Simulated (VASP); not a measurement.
# TiSi2: single point with LDA

Crystal: TiSi2.

```
Ti Si
1.0
     2.16027    3.74170    0.00000
    -2.16027    3.74170    0.00000
     0.00000    0.00000    2.50348
Ti Si
1 2
Direct
  0.00000 0.00000 0.00000
  0.33333 0.33333 0.50000
  0.66667 0.66667 0.50000
```

```
Program             : VASP 6.6.1
Task                : single point
Functional          : LDA
Potentials or basis : VASP PAW LDA potentials, release 64 (Ti_sv, Si)
Cutoff              : 500 eV
k mesh              : 8 × 8 × 7
Occupations         : gaussian, width 0.0253 eV
Spin                : no spin polarisation
```

```json
{
 "Pressure": "0.2 GPa",
 "Band gap on the k mesh": "zero (bands 10 and 11 overlap by 2.55 eV)"
}
```

Levels at points of the mesh, in eV from the Fermi level:
```tsv
k point	band 7	band 8	band 9	band 10	band 11	band 12	band 13	band 14
(0.00, 0.00, 0.00)	-5.47	-5.17	-1.65	-0.98	-0.98	3.09	3.09	3.52
(0.50, 0.00, 0.00)	-5.47	-4.22	-0.85	-0.75	2.53	2.78	3.03	3.59
```

It took 17 s on 1 thread of Intel Xeon 8481C (shared host), peak memory 0.15 GiB.
